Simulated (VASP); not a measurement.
# Mo (P6/mmm) in VASP: a series of runs

Mo is run at these levels: PBEsol; tasks: single point.

Program: VASP 6.6.1. These are calculated values, not measurements. Logs are shortened: lines on timing, memory, paths and dates and some standing lists are left out, and cuts for length are marked.

**1. The cell of the first run**

It takes space group P6/mmm (No. 191, hexagonal). The conventional cell has a = 2.872 Å, b = 2.872 Å, c = 2.555 Å, α = 90.00°, β = 90.00°, γ = 120.00°. Within 3.4 Å of Mo (site symmetry 6/mmm) lie 8 Mo at 2.56 to 2.87 Å.

This isn't the form of Mo at room conditions, which is bcc.

**2. Single point, PBEsol (strain +0.050 along x and y, +0.000 along z)**

Input file INCAR:

```
ALGO     = Fast           # electronic algorithm
EDIFF    = 1E-7           # SCF threshold, eV
ENCUT    = 520            # plane-wave cutoff, eV
GGA      = PS             # functional
ISIF     = 2              # what is computed and relaxed
ISMEAR   = 0              # smearing method
LASPH    = True           # aspherical terms in the spheres
LCHARG   = True           # write CHGCAR
LELF     = True           # ELF
LREAL    = False          # projectors in reciprocal space
LVHAR    = True         
LWAVE    = False          # write WAVECAR
NBANDS   = 13             # bands
NELM     = 100            # most SCF steps
PREC     = Accurate       # precision mode
SIGMA    = 0.15           # smearing width, eV
```

Input file KPOINTS:

```
k-points
0
Gamma
  18 18 18
```

Input file POSCAR:

```
Mo
1.0
    2.8722859171      0.0000000000      0.0000000000
   -1.4361429585      2.4874725711      0.0000000000
    0.0000000000      0.0000000000      2.5551807000
Mo
1
Direct
    0.0000000000      0.0000000000      0.5000000000
```

Potentials or basis: VASP PAW PBE potentials, release 64 (Mo_sv).

Launch:

```sh
$ cat potpaw_PBE.64/Mo_sv/POTCAR > POTCAR
$ mpirun -np 1 vasp_std > vasp.out
```

OUTCAR:

```text
EDIFF = 1E-7
   ENCUT = 520
   GGA = PS
   ISIF = 2
   ISMEAR = 0
   LASPH = True
   LREAL = False
   NELM = 100
   PREC = Accurate

 ion  position               nearest neighbor table
   1  0.000  0.000  0.500-

  LATTYP: Found a hexagonal cell.
 ALAT       =     2.8722859171
 C/A-ratio  =     0.8895983108

  Lattice vectors:

 A1 = (   2.8722859171,   0.0000000000,   0.0000000000)
 A2 = (  -1.4361429585,   2.4874725711,   0.0000000000)
 A3 = (   0.0000000000,   0.0000000000,   2.5551807000)

Analysis of symmetry for initial positions (statically):
=====================================================================
 Subroutine PRICEL returns:
 Original cell was already a primitive cell.

 Routine SETGRP: Setting up the symmetry group for a
 hexagonal supercell.

 Subroutine GETGRP returns: Found 24 space group operations
 (whereof 24 operations were pure point group operations)
 out of a pool of 24 trial point group operations.

The static configuration has the point symmetry D_6h.

Analysis of symmetry for dynamics (positions and initial velocities):
=====================================================================
 Subroutine PRICEL returns:
 Original cell was already a primitive cell.

 Routine SETGRP: Setting up the symmetry group for a
 hexagonal supercell.

 Subroutine GETGRP returns: Found 24 space group operations
 (whereof 24 operations were pure point group operations)
 out of a pool of 24 trial point group operations.

The dynamic configuration has the point symmetry D_6h.

 Subroutine INISYM returns: Found 24 space group operations
 (whereof 24 operations are pure point group operations),
 and found     1 'primitive' translations

----------------------------------------------------------------------------------------

                                     Primitive cell

  volume of cell :      18.2561

  direct lattice vectors                    reciprocal lattice vectors
     2.872285917  0.000000000  0.000000000     0.348154755  0.201007242  0.000000000
    -1.436142959  2.487472571  0.000000000     0.000000000  0.402014483  0.000000000
     0.000000000  0.000000000  2.555180700     0.000000000  0.000000000  0.391361754

  length of vectors
     2.872285917  2.872285917  2.555180700     0.402014483  0.402014483  0.391361754

  position of ions in fractional coordinates (direct lattice)
     0.000000000  0.000000000  0.500000000

[... 83 lines left out ...]
   POTIM  = 0.5000    time-step for ionic-motion
   TEBEG  =    0.0;   TEEND  =   0.0 temperature during run
   PSTRESS=    0.0 pullay stress
   NELECT =      14.0000    total number of electrons
   NUPDOWN=      -1.0000    fix difference up-down
   EMIN   =  10.00;   EMAX   =-10.00  energy-range for DOS
   EFERMI =   0.00;   METHOD = LEGACY
   ISMEAR =     0;   SIGMA  =   0.15  broadening in eV -4-tet -1-fermi 0-gaus
   EFERMI_NEDOS =   21; number of points for ismear=-14 and -15
   IALGO  =     68    algorithm
   IMIX   =      4    mixing-type and parameters
     AMIX     =   0.40;   BMIX     =  1.00
     AMIX_MAG =   1.60;   BMIX_MAG =  1.00
  volume/ion in A,a.u.               =      18.26       123.20
  Fermi-wavevector in a.u.,A,eV,Ry     =   1.498471  2.831699 30.550726  2.245415
  Thomas-Fermi vector in A             =   2.610226
   LORBIT       =      0    0 simple, 1 ext, 2 COOP (PROOUT), +10 PAW based schemes
   GGA     = PS    functional components
   LHFCALC =     F    Hartree Fock is set to
   AEXX    =    0.0000 exact exchange contribution
   IVDW    =     0    specifies the selected vdW correction
   LEPSILON=     F    determine dielectric tensor
   LRPA    =     F    only Hartree local field effects (RPA)
 non-spin polarized calculation
 RMM-DIIS sequential band-by-band and
 Gauss-broadening in eV      SIGMA  =   0.15
  energy-cutoff  :      520.00
  volume of cell :       18.26
 maximum number of plane-waves:       514
 NGX is ok and might be reduce to    24

 number of electron      13.9999998 magnetization

 Free energy of the ion-electron system (eV)
  ---------------------------------------------------
  ext. energy  EPLUGINS =         0.00000000
  ---------------------------------------------------
  free energy    TOTEN  =       -10.73986319 eV

  energy without entropy =      -10.72606969  energy(sigma->0) =      -10.73296644

 E-fermi :   9.9126     XC(G=0): -12.5844

 val. band max:        9.9101647831   @ k =   0.2222   0.2222   0.3889
 cond. band min:       9.9133933064   @ k =   0.1111   0.0556   0.1111
 fundamental gap:      0.0032285234
 Fermi energy:         9.9125900979

 k-point     1 :       0.0000    0.0000    0.0000
  band No.  band energies     occupation
      1     -50.9552      2.00000
      2     -24.5150      2.00000
      3     -24.5150      2.00000
      4     -24.1952      2.00000
      5       3.5337      2.00000
      6       6.0744      2.00000
      7       9.1743      2.00000
      8       9.1743      2.00000
      9      13.7624      0.00000
     10      13.7624      0.00000
     11      22.5608      0.00000
     12      26.1835      0.00000
     13      28.7954      0.00000
[... 354 lines left out ...]
  band No.  band energies     occupation
      1     -50.8284      2.00000
      2     -25.3452      2.00000
      3     -24.7830      2.00000
      4     -24.1051      2.00000
      5       6.0556      2.00000
      6       6.8499      2.00000
      7       9.7401      1.89601
      8      11.6132      0.00000
      9      13.0947      0.00000
     10      14.0536      0.00000
     11      18.5526      0.00000
     12      21.4070      0.00000
     13      27.3571      0.00000

 [... further k-points ...]

------------------------ aborting loop because EDIFF is reached ----------------------------------------

  FORCE on cell =-STRESS in cart. coord.  units (eV):
  Direction    XX          YY          ZZ          XY          YZ          ZX
  --------------------------------------------------------------------------------------
  -------------------------------------------------------------------------------------
  Total       -2.4155027     -2.4155027     -2.0039151     -0.0000000     -0.0000000      0.0000000
  in kB     -211.9876312   -211.9876312   -175.8661706     -0.0000000     -0.0000000      0.0000000
  external PRESSURE =    -199.9471443 kB  Pullay stress =       0.0000000 kB

 VOLUME and BASIS-vectors are now :
 -----------------------------------------------------------------------------
  energy-cutoff  :      520.00
  volume of cell :       18.26
      direct lattice vectors                 reciprocal lattice vectors
     2.872285917  0.000000000  0.000000000     0.348154755  0.201007242  0.000000000
    -1.436142959  2.487472571  0.000000000     0.000000000  0.402014483  0.000000000
     0.000000000  0.000000000  2.555180700     0.000000000  0.000000000  0.391361754

 POSITION                                       TOTAL-FORCE (eV/Angst)
 -----------------------------------------------------------------------------------
      0.00000      0.00000      1.27759         0.000000      0.000000      0.000000
 -----------------------------------------------------------------------------------
    total drift:                                0.000000     -0.000000     -0.000000

  FREE ENERGIE OF THE ION-ELECTRON SYSTEM (eV)
  ---------------------------------------------------
  free  energy   TOTEN  =       -10.7398631914 eV

  energy  without entropy=      -10.7260696914  energy(sigma->0) =      -10.73296644
```

OSZICAR:

```text
N       E                     dE             d eps       ncg     rms          rms(c)
DAV:   1     0.111231019297E+03    0.11123E+03   -0.90391E+03  9697   0.110E+03
DAV:   2    -0.991898219810E+01   -0.12115E+03   -0.11752E+03 10915   0.327E+02
DAV:   3    -0.113616216003E+02   -0.14426E+01   -0.14374E+01 11230   0.365E+01
DAV:   4    -0.113660816559E+02   -0.44601E-02   -0.44599E-02 11005   0.230E+00
DAV:   5    -0.113661196432E+02   -0.37987E-04   -0.37988E-04 11390   0.180E-01    0.115E+01
RMM:   6    -0.108036609199E+02    0.56246E+00   -0.71984E-01  9637   0.757E+00    0.313E+00
RMM:   7    -0.107435077157E+02    0.60153E-01   -0.16741E-01  9849   0.350E+00    0.909E-01
RMM:   8    -0.107402354057E+02    0.32723E-02   -0.11494E-02 10544   0.116E+00    0.188E-01
RMM:   9    -0.107398717099E+02    0.36370E-03   -0.11217E-03 10821   0.344E-01    0.327E-02
RMM:  10    -0.107398633726E+02    0.83372E-05   -0.23298E-04 10966   0.159E-01    0.336E-02
RMM:  11    -0.107398637649E+02   -0.39228E-06   -0.22125E-05 10858   0.570E-02    0.623E-03
RMM:  12    -0.107398629047E+02    0.86022E-06   -0.40581E-06 11057   0.247E-02    0.185E-03
RMM:  13    -0.107398632255E+02   -0.32082E-06   -0.59794E-07  9710   0.103E-02    0.676E-04
RMM:  14    -0.107398630793E+02    0.14626E-06   -0.13316E-07  6986   0.464E-03    0.613E-04
RMM:  15    -0.107398631906E+02   -0.11132E-06   -0.23973E-08  5938   0.191E-03    0.129E-04
RMM:  16    -0.107398631914E+02   -0.79876E-09   -0.34589E-09  3501   0.770E-04
   1 F= -.10739863E+02 E0= -.10732966E+02  d E =-.137935E-01
```

Wall time 38 s (1 thread of Intel Xeon Platinum 8559C (Emerald Rapids), shared host); peak memory 0.2 GiB.

What came out:

* Free energy: -10.7399 eV
* Pressure: -20.0 GPa
* Band gap on the k mesh: zero (bands 7 and 8 overlap by 1.46 eV)

Levels at points of the mesh, in eV from the Fermi level:
```
           k point  band 3  band 4  band 5  band 6  band 7  band 8  band 9  band 10  band 11  band 12
(0.00, 0.00, 0.00)  -34.43  -34.11   -6.38   -3.84   -0.74   -0.74    3.85     3.85    12.65    16.27
(0.50, 0.00, 0.00)  -34.64  -34.02   -4.26   -3.07    0.71    1.57    3.36     3.63     8.56    12.23
(0.00, 0.00, 0.50)  -34.26  -34.26   -3.12    0.15    0.15    0.34    0.34     0.42     9.94    16.06
(0.50, 0.00, 0.50)  -35.08  -34.46   -4.64   -2.58   -0.68    4.03    5.60     6.35     6.59    15.58
```

Caveat: the cell differs from its parent crystal (strain +0.050 along x and y, +0.000 along z); the cell stands under tension; the PAW data sets were made with another functional, which shifts forces and pressure a little.

**3. Single point, PBEsol (strain +0.025 along x and y, +0.050 along z)**

Input file INCAR:

```
SYSTEM = Mo
PREC = Accurate
ENCUT = 520
EDIFF = 1E-7
ISMEAR = 0
SIGMA = 0.15
LREAL = .False.
LASPH = .True.
NELM = 100
ALGO = Fast
ISIF = 2
LWAVE = .False.
LCHARG = .False.
GGA = PS
NBANDS = 13
```

Input file KPOINTS:

```
Automatic mesh
0
Gamma
  18 18 18
  0 0 0
```

Input file POSCAR:

```
Mo
1.0
    2.8038981571      0.0000000000      0.0000000000
   -1.4019490786      2.4282470337      0.0000000000
    0.0000000000      0.0000000000      2.6829397350
Mo
1
Direct
    0.0000000000      0.0000000000      0.5000000000
```

Potentials or basis: VASP PAW PBE potentials, release 64 (Mo_sv).

Launch:

```sh
$ cat potpaw_PBE.64/Mo_sv/POTCAR > POTCAR
$ mpirun -np 1 vasp_std > vasp.out
```

OUTCAR:

```text
SYSTEM = Mo
   PREC = Accurate
   ENCUT = 520
   EDIFF = 1E-7
   ISMEAR = 0
   LREAL = .False.
   LASPH = .True.
   NELM = 100
   ISIF = 2
   GGA = PS

 ion  position               nearest neighbor table
   1  0.000  0.000  0.500-

  LATTYP: Found a hexagonal cell.
 ALAT       =     2.8038981571
 C/A-ratio  =     0.9568606221

  Lattice vectors:

 A1 = (   2.8038981571,   0.0000000000,   0.0000000000)
 A2 = (  -1.4019490786,   2.4282470337,   0.0000000000)
 A3 = (   0.0000000000,   0.0000000000,   2.6829397350)

Analysis of symmetry for initial positions (statically):
=====================================================================
 Subroutine PRICEL returns:
 Original cell was already a primitive cell.

 Routine SETGRP: Setting up the symmetry group for a
 hexagonal supercell.

 Subroutine GETGRP returns: Found 24 space group operations
 (whereof 24 operations were pure point group operations)
 out of a pool of 24 trial point group operations.

The static configuration has the point symmetry D_6h.

Analysis of symmetry for dynamics (positions and initial velocities):
[... 161 lines left out ...]
 val. band max:       10.0802310349   @ k =   0.2778   0.1111   0.3333
 cond. band min:      10.0898585667   @ k =   0.3333  -0.0000   0.5000
 fundamental gap:      0.0096275318
 Fermi energy:        10.0808092647

 k-point     1 :       0.0000    0.0000    0.0000
  band No.  band energies     occupation
      1     -50.9270      2.00000
      2     -24.4732      2.00000
      3     -24.3748      2.00000
      4     -24.3748      2.00000
      5       3.5205      2.00000
      6       6.2317      2.00000
      7       9.2893      2.00000
      8       9.2893      2.00000
      9      13.5163      0.00000
     10      13.5163      0.00000
     11      23.0913      0.00000
     12      24.3297      0.00000
     13      29.7488      0.00000
[... 354 lines left out ...]
  band No.  band energies     occupation
      1     -50.7597      2.00000
      2     -25.3970      2.00000
      3     -24.7043      2.00000
      4     -24.3479      2.00000
      5       6.0403      2.00000
      6       7.2884      2.00000
      7      10.0536      1.20259
      8      10.7886      0.00000
      9      12.6664      0.00000
     10      14.5145      0.00000
     11      19.2221      0.00000
     12      22.0116      0.00000
     13      26.6124      0.00000

 [... further k-points ...]
[... 5 lines left out ...]
  --------------------------------------------------------------------------------------
  -------------------------------------------------------------------------------------
  Total       -1.8634333     -1.8634333     -3.1257685      0.0000000     -0.0000000     -0.0000000
  in kB     -163.4400201   -163.4400201   -274.1582852      0.0000000     -0.0000000     -0.0000000
  external PRESSURE =    -200.3461085 kB  Pullay stress =       0.0000000 kB

 VOLUME and BASIS-vectors are now :
 -----------------------------------------------------------------------------
  energy-cutoff  :      520.00
  volume of cell :       18.27
      direct lattice vectors                 reciprocal lattice vectors
     2.803898157  0.000000000  0.000000000     0.356646334  0.205909857  0.000000000
    -1.401949079  2.428247034  0.000000000     0.000000000  0.411819714  0.000000000
     0.000000000  0.000000000  2.682939735     0.000000000  0.000000000  0.372725480

 POSITION                                       TOTAL-FORCE (eV/Angst)
 -----------------------------------------------------------------------------------
      0.00000      0.00000      1.34147         0.000000      0.000000      0.000000
 -----------------------------------------------------------------------------------
    total drift:                                0.000000      0.000000     -0.000000

  FREE ENERGIE OF THE ION-ELECTRON SYSTEM (eV)
  ---------------------------------------------------
  free  energy   TOTEN  =       -10.7210068294 eV

  energy  without entropy=      -10.7109513112  energy(sigma->0) =      -10.71597907
```

Wall time 37 s (1 thread of Intel Xeon Platinum 8559C (Emerald Rapids), shared host); peak memory 0.19 GiB.

What came out:

```
Free energy            : -10.7210 eV
Pressure               : -20.0 GPa
Band gap on the k mesh : zero (bands 7 and 8 overlap by 1.41 eV)
```

Caveat: the cell differs from its parent crystal (strain +0.025 along x and y, +0.050 along z); the stress differs along the axes, from -27 to -16 GPa; the PAW data sets were made with another functional, which shifts forces and pressure a little.
